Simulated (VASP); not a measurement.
# Cr (Im-3m) in VASP: relaxation of cell and atoms with PBE

Aim: the relaxation of cell and atoms of Cr with PBE.

Everything below comes from runs of VASP 6.6.1. Logs are shortened: lines on timing, memory, paths and dates and some standing lists are left out, and cuts for length are marked.

**1. The cell of the first run**

It takes space group Im-3m (No. 229, cubic). The conventional cell has a = 2.848 Å, b = 2.848 Å, c = 2.848 Å, α = 90.00°, β = 90.00°, γ = 90.00°. Cr (site symmetry m-3m) has 14 Cr at 2.47 to 2.85 Å within 3.3 Å.

**2. Relaxation of cell and atoms, PBE, collinear spin, antiferromagnetic start**

The input, INCAR:

```
PREC = Accurate
ENCUT = 600
EDIFF = 1E-6
ISMEAR = 0
SIGMA = 0.05
LREAL = F
LASPH = T
NELM = 150
ALGO = Normal
ISIF = 3
LWAVE = F
LCHARG = F
ISPIN = 2
MAGMOM = 0.98 -0.98
LORBIT = 11
LMAXMIX = 4
GGA = PE
IBRION = 2
NSW = 50
EDIFFG = -0.01
```

The input, KPOINTS:

```
Automatic mesh
0
Gamma
  16 16 16
```

The input, POSCAR:

```
Cr
1.0
    2.8482214452      0.0000000000      0.0000000000
    0.0000000000      2.8482214452      0.0000000000
    0.0000000000      0.0000000000      2.8482214452
Cr
2
Direct
    0.0000000000      0.0000000000      0.0000000000
    0.5000000000      0.5000000000      0.5000000000
```

Potentials or basis: VASP PAW PBE potentials, release 64 (Cr_pv).

The run is started by

```bash
> cat potpaw_PBE.64/Cr_pv/POTCAR > POTCAR
> mpirun -np 1 vasp_std > vasp.out
```

OUTCAR:

```text
PREC = Accurate
   ENCUT = 600
   EDIFF = 1E-6
   ISMEAR = 0
   LREAL = F
   LASPH = T
   NELM = 150
   ISIF = 3
   ISPIN = 2
   LORBIT = 11
   GGA = PE
   IBRION = 2
   NSW = 50
   EDIFFG = -0.01

 ion  position               nearest neighbor table
   1  0.000  0.000  0.000-   2 2.47   2 2.47   2 2.47   2 2.47   2 2.47   2 2.47   2 2.47   2 2.47

   2  0.500  0.500  0.500-   1 2.47   1 2.47   1 2.47   1 2.47   1 2.47   1 2.47   1 2.47   1 2.47

  LATTYP: Found a simple cubic cell.
 ALAT       =     2.8482214452

  Lattice vectors:

 A1 = (   2.8482214452,   0.0000000000,   0.0000000000)
 A2 = (   0.0000000000,   2.8482214452,   0.0000000000)
 A3 = (   0.0000000000,   0.0000000000,   2.8482214452)

Analysis of symmetry for initial positions (statically):
=====================================================================
 Subroutine PRICEL returns following result:

  LATTYP: Found a body centered cubic cell.
 ALAT       =     2.8482214452

  Lattice vectors:

 A1 = (   1.4241107226,   1.4241107226,  -1.4241107226)
 A2 = (  -1.4241107226,   1.4241107226,   1.4241107226)
 A3 = (   1.4241107226,  -1.4241107226,   1.4241107226)

   2 primitive cells build up your supercell.

 Routine SETGRP: Setting up the symmetry group for a
 simple cubic supercell.

 Subroutine GETGRP returns: Found 48 space group operations
 (whereof 48 operations were pure point group operations)
 out of a pool of 48 trial point group operations.

The static configuration has the point symmetry O_h .

Analysis of symmetry for dynamics (positions and initial velocities):
=====================================================================
 Subroutine PRICEL returns following result:

  LATTYP: Found a body centered cubic cell.
 ALAT       =     2.8482214452

  Lattice vectors:

 A1 = (   1.4241107226,   1.4241107226,  -1.4241107226)
 A2 = (  -1.4241107226,   1.4241107226,   1.4241107226)
 A3 = (   1.4241107226,  -1.4241107226,   1.4241107226)

   2 primitive cells build up your supercell.

 Routine SETGRP: Setting up the symmetry group for a
 simple cubic supercell.

 Subroutine GETGRP returns: Found 48 space group operations
 (whereof 48 operations were pure point group operations)
 out of a pool of 48 trial point group operations.

The dynamic configuration has the point symmetry O_h .

Analysis of structural, dynamic, and magnetic symmetry:
=====================================================================
 Subroutine PRICEL returns following result:

  LATTYP: Found a body centered cubic cell.
 ALAT       =     2.8482214452

  Lattice vectors:

 A1 = (   1.4241107226,   1.4241107226,  -1.4241107226)
 A2 = (  -1.4241107226,   1.4241107226,   1.4241107226)
 A3 = (   1.4241107226,  -1.4241107226,   1.4241107226)

   2 primitive cells build up your supercell.

 Routine SETGRP: Setting up the symmetry group for a
 simple cubic supercell.

 Subroutine GETGRP returns: Found 48 space group operations
 (whereof 48 operations were pure point group operations)
 out of a pool of 48 trial point group operations.

The overall configuration has the point symmetry O_h .

 Subroutine INISYM returns: Found 48 space group operations
 (whereof 48 operations are pure point group operations),
 and found     2 'primitive' translations

----------------------------------------------------------------------------------------

                                     Primitive cell

  volume of cell :      11.5529

  direct lattice vectors                    reciprocal lattice vectors
     1.424110723  1.424110723 -1.424110723     0.351096296  0.351096296  0.000000000
    -1.424110723  1.424110723  1.424110723    -0.000000000  0.351096296  0.351096296
     1.424110723 -1.424110723  1.424110723     0.351096296  0.000000000  0.351096296

  length of vectors
     2.466632127  2.466632127  2.466632127     0.496525144  0.496525144  0.496525144

  position of ions in fractional coordinates (direct lattice)
     0.000000000  0.000000000  0.000000000

  ion indices of the primitive-cell ions
   primitive index   ion index
                 1           1

----------------------------------------------------------------------------------------

 KPOINTS: Automatic mesh

Automatic generation of k-mesh.
 Grid dimensions read from file:
 generate k-points for:   16   16   16

 Generating k-lattice:

  Cartesian coordinates                     Fractional coordinates (reciprocal lattice)
     0.021943519  0.000000000  0.000000000     0.062500000  0.000000000  0.000000000
     0.000000000  0.021943519  0.000000000     0.000000000  0.062500000  0.000000000
     0.000000000  0.000000000  0.021943519     0.000000000  0.000000000  0.062500000

  Length of vectors
     0.021943519  0.021943519  0.021943519

  Shift w.r.t. Gamma in fractional coordinates (k-lattice)
     0.000000000  0.000000000  0.000000000

 Subroutine IBZKPT returns following result:
 ===========================================

 Found    165 irreducible k-points:

 Following reciprocal coordinates:
            Coordinates               Weight
  0.000000  0.000000  0.000000      1.000000
  0.062500  0.000000  0.000000      6.000000
  0.125000  0.000000  0.000000      6.000000
  0.187500  0.000000  0.000000      6.000000
  0.250000  0.000000  0.000000      6.000000
  0.312500  0.000000  0.000000      6.000000
[... 16 lines left out ...]
  0.437500  0.125000  0.000000     24.000000
  0.500000  0.125000  0.000000     12.000000
 [... further k-points ...]
   k-points           NKPTS =    165   k-points in BZ     NKDIM =    165   number of bands    NBANDS=     16
   number of dos      NEDOS =    301   number of ions     NIONS =      2
   total plane-waves  NPLWV =  13824
   dimension x,y,z NGX =    24 NGY =   24 NGZ =   24
   dimension x,y,z NGXF=    48 NGYF=   48 NGZF=   48
   ions per type =               2
   NGX,Y,Z   is equivalent  to a cutoff of  14.01, 14.01, 14.01 a.u.
   NGXF,Y,Z  is equivalent  to a cutoff of  28.02, 28.02, 28.02 a.u.
 SYSTEM =  unknown system
   PREC   = accura    normal or accurate (medium, high low for compatibility)
   ISTART =      0    job   : 0-new  1-cont  2-samecut
   ICHARG =      2    charge: 1-file 2-atom 10-const
   ISPIN  =      2    spin polarized calculation?
   LNONCOLLINEAR =      F non collinear calculations
   LSORBIT =      F    spin-orbit coupling
   LASPH  =      T    aspherical Exc in radial PAW
   ENCUT  =  600.0 eV  44.10 Ry    6.64 a.u.   5.69  5.69  5.69*2*pi/ulx,y,z
   NELM   =    150;   NELMIN=  2; NELMDL= -5     # of ELM steps
   EDIFF  = 0.1E-05   stopping-criterion for ELM
   LREAL  =      F    real-space projection
   EDIFFG = -.1E-01   stopping-criterion for IOM
   NSW    =     50    number of steps for IOM
   IBRION =      2    ionic relax: 0-MD 1-quasi-New 2-CG
   NFREE  =      1    steps in history (QN), initial steepest desc. (CG)
   ISIF   =      3    stress and relaxation
   ISYM   =      2    0-nonsym 1-usesym 2-fastsym
   POTIM  = 0.5000    time-step for ionic-motion
   TEBEG  =    0.0;   TEEND  =   0.0 temperature during run
   PSTRESS=    0.0 pullay stress
   NELECT =      24.0000    total number of electrons
   NUPDOWN=      -1.0000    fix difference up-down
   EMIN   =  10.00;   EMAX   =-10.00  energy-range for DOS
   EFERMI =   0.00;   METHOD = LEGACY
   ISMEAR =     0;   SIGMA  =   0.05  broadening in eV -4-tet -1-fermi 0-gaus
   EFERMI_NEDOS =   21; number of points for ismear=-14 and -15
   IALGO  =     38    algorithm
   IMIX   =      4    mixing-type and parameters
     AMIX     =   0.40;   BMIX     =  1.00
     AMIX_MAG =   1.60;   BMIX_MAG =  1.00
  volume/ion in A,a.u.               =      11.55        77.96
  Fermi-wavevector in a.u.,A,eV,Ry     =   1.657950  3.133072 37.399681  2.748799
  Thomas-Fermi vector in A             =   2.745615
   LORBIT       =     11    0 simple, 1 ext, 2 COOP (PROOUT), +10 PAW based schemes
   GGA     = PE    functional components
   LHFCALC =     F    Hartree Fock is set to
   AEXX    =    0.0000 exact exchange contribution
   IVDW    =     0    specifies the selected vdW correction
   LEPSILON=     F    determine dielectric tensor
   LRPA    =     F    only Hartree local field effects (RPA)
 conjugate gradient relaxation of ions
 spin polarized calculation
 Gauss-broadening in eV      SIGMA  =   0.05
  energy-cutoff  :      600.00
  volume of cell :       23.11
 maximum number of plane-waves:       804
 NGX is ok and might be reduce to    24

--------------------------------------- Ionic step        1  -------------------------------------------

 number of electron      23.9999986 magnetization       0.0000000

 number of electron      23.9999986 magnetization      -0.0000000

 Free energy of the ion-electron system (eV)
  ---------------------------------------------------
  ext. energy  EPLUGINS =         0.00000000
  ---------------------------------------------------
  free energy    TOTEN  =       -19.05547124 eV

  energy without entropy =      -19.05450022  energy(sigma->0) =      -19.05498573

------------------------ aborting loop because EDIFF is reached ----------------------------------------

  FORCE on cell =-STRESS in cart. coord.  units (eV):
  Direction    XX          YY          ZZ          XY          YZ          ZX
  --------------------------------------------------------------------------------------
  -------------------------------------------------------------------------------------
  Total        0.5247269      0.5247269      0.5247269      0.0000000      0.0000000      0.0000000
  in kB       36.3850205     36.3850205     36.3850205      0.0000000      0.0000000      0.0000000
  external PRESSURE =      36.3850205 kB  Pullay stress =       0.0000000 kB

 VOLUME and BASIS-vectors are now :
 -----------------------------------------------------------------------------
  energy-cutoff  :      600.00
  volume of cell :       23.11
      direct lattice vectors                 reciprocal lattice vectors
     2.848221445  0.000000000  0.000000000     0.351096296  0.000000000  0.000000000
     0.000000000  2.848221445  0.000000000     0.000000000  0.351096296  0.000000000
     0.000000000  0.000000000  2.848221445     0.000000000  0.000000000  0.351096296
[... 46 lines left out ...]
  FREE ENERGIE OF THE ION-ELECTRON SYSTEM (eV)
  ---------------------------------------------------
  free  energy   TOTEN  =       -19.0555651831 eV

  energy  without entropy=      -19.0545050853  energy(sigma->0) =      -19.05503513

--------------------------------------- Ionic step        3  -------------------------------------------

 number of electron      23.9999978 magnetization       0.0000000

 number of electron      23.9999978 magnetization      -0.0000000

 Free energy of the ion-electron system (eV)
  ---------------------------------------------------
  ext. energy  EPLUGINS =         0.00000000
  ---------------------------------------------------
  free energy    TOTEN  =       -19.06024238 eV

  energy without entropy =      -19.05922054  energy(sigma->0) =      -19.05973146

 E-fermi :  10.6621     XC(G=0): -13.5448

 val. band max:       10.6525229242   @ k =   0.5000   0.4375   0.1250
 cond. band min:      10.6661516547   @ k =   0.4375   0.4375   0.0625
 fundamental gap:      0.0136287306
 Fermi energy:        10.6621174427

 spin component 1

 k-point     1 :       0.0000    0.0000    0.0000
  band No.  band energies     occupation
      1     -32.8612      1.00000
      2     -32.8612      1.00000
      3     -32.8612      1.00000
      4     -31.5883      1.00000
      5     -31.5883      1.00000
      6     -31.5883      1.00000
[... 8 lines left out ...]
     15      13.2964      0.00000
     16      13.2964      0.00000
[... 419 lines left out ...]
 k-point    24 :       0.5000    0.1250    0.0000
  band No.  band energies     occupation
      1     -32.9632      1.00000
      2     -32.8265      1.00000
      3     -32.7757      1.00000
      4     -31.7973      1.00000
      5     -31.6539      1.00000
      6     -31.6507      1.00000
[... 8 lines left out ...]
     15      11.9241      0.00000
     16      12.3969      0.00000

 [... further k-points ...]

 spin component 2

 k-point     1 :       0.0000    0.0000    0.0000
  band No.  band energies     occupation
      1     -32.8612      1.00000
      2     -32.8612      1.00000
      3     -32.8612      1.00000
      4     -31.5883      1.00000
      5     -31.5883      1.00000
      6     -31.5883      1.00000
[... 8 lines left out ...]
     15      13.2964      0.00000
     16      13.2964      0.00000
[... 459 lines left out ...]
 POSITION                                       TOTAL-FORCE (eV/Angst)
 -----------------------------------------------------------------------------------
      0.00000      0.00000      0.00000        -0.000000     -0.000000     -0.000000
      1.43305      1.43305      1.43305         0.000000      0.000000      0.000000
 -----------------------------------------------------------------------------------
    total drift:                                0.000000      0.000000     -0.000000

  FREE ENERGIE OF THE ION-ELECTRON SYSTEM (eV)
  ---------------------------------------------------
  free  energy   TOTEN  =       -19.0602423765 eV

  energy  without entropy=      -19.0592205442  energy(sigma->0) =      -19.05973146

 reached required accuracy - stopping structural energy minimisation

 total charge

# of ion       s       p       d       tot
------------------------------------------
    1        0.433   6.391   4.196  11.021
    2        0.433   6.391   4.196  11.021
--------------------------------------------------
tot          0.867  12.783   8.392  22.041

 magnetization (x)

# of ion       s       p       d       tot
------------------------------------------
    1        0.014   0.008   1.102   1.125
    2       -0.014  -0.008  -1.102  -1.125
--------------------------------------------------
tot          0.000   0.000   0.000   0.000
```

Run time: 6.3 min. Hardware: 1 thread of Intel Xeon 8259CL, shared host; peak memory 0.24 GiB.

What came out:

```
Free energy                                           : -19.0602 eV
Relaxed volume                                        : 11.77 Å³/atom
Relaxed cell                                          : a = 2.866 Å, b = 2.866 Å, c = 2.866 Å, α = 90.00°, β = 90.00°, γ = 90.00°
Space group after relaxing (to 0.1 Å)                 : Im-3m (No. 229)
Energy gained by relaxing                             : 2.4 meV/atom
Ionic steps                                           : 3
Pressure after relaxing                               : 0.1 GPa
Band gap on the k mesh                                : zero (filled and empty bands overlap)
Net moment                                            : 0.00 μB per cell
Site moments                                          : Cr +1.12, -1.12 μB
Valence electrons inside the program's atomic spheres : Cr 11.02
```

Step by step:
| step | energy change (eV) | largest force (eV/Å) | pressure (GPa) | volume (Å³) |
| --- | --- | --- | --- | --- |
| 1 | 0.0000 | 0.0000 | 3.64 | 23.11 |
| 2 | -0.0001 | 0.0000 | -3.29 | 23.99 |
| 3 | -0.0048 | 0.0000 | 0.08 | 23.54 |

Final structure:
```
Cr
1.0
     2.86609    0.00000    0.00000
     0.00000    2.86609    0.00000
     0.00000    0.00000    2.86609
Cr
2
Direct
  0.00000 0.00000 0.00000
  0.50000 0.50000 0.50000
```

Levels at points of the mesh, in eV from the Fermi level:
Spin up:
| k point | band 9 | band 10 | band 11 | band 12 | band 13 | band 14 | band 15 | band 16 |
| --- | --- | --- | --- | --- | --- | --- | --- | --- |
| (0.00, 0.00, 0.00) | -4.13 | -0.85 | -0.85 | -0.85 | 1.28 | 1.28 | 2.63 | 2.63 |
| (0.50, 0.00, 0.00) | -2.02 | -1.25 | -0.78 | -0.78 | 0.22 | 0.25 | 0.25 | 1.39 |
| (0.50, 0.50, 0.00) | -2.33 | -2.33 | 1.12 | 1.12 | 1.13 | 1.14 | 1.39 | 2.04 |
| (0.50, 0.50, 0.50) | -2.54 | -1.83 | -1.83 | -1.83 | 1.18 | 1.18 | 2.11 | 2.11 |
Spin down:
```
           k point  band 10  band 11  band 12  band 13  band 14  band 15
(0.00, 0.00, 0.00)    -0.85    -0.85    -0.85     1.28     1.28     2.63
(0.50, 0.00, 0.00)    -1.25    -0.78    -0.78     0.22     0.25     0.25
(0.50, 0.50, 0.00)    -2.33     1.12     1.12     1.13     1.14     1.39
(0.50, 0.50, 0.50)    -1.83    -1.83    -1.83     1.18     1.18     2.11
```

Caveat: the antiferromagnetic order is the one typed at the start, and another may lie lower. Zero-point motion and thermal expansion aren't in these numbers.
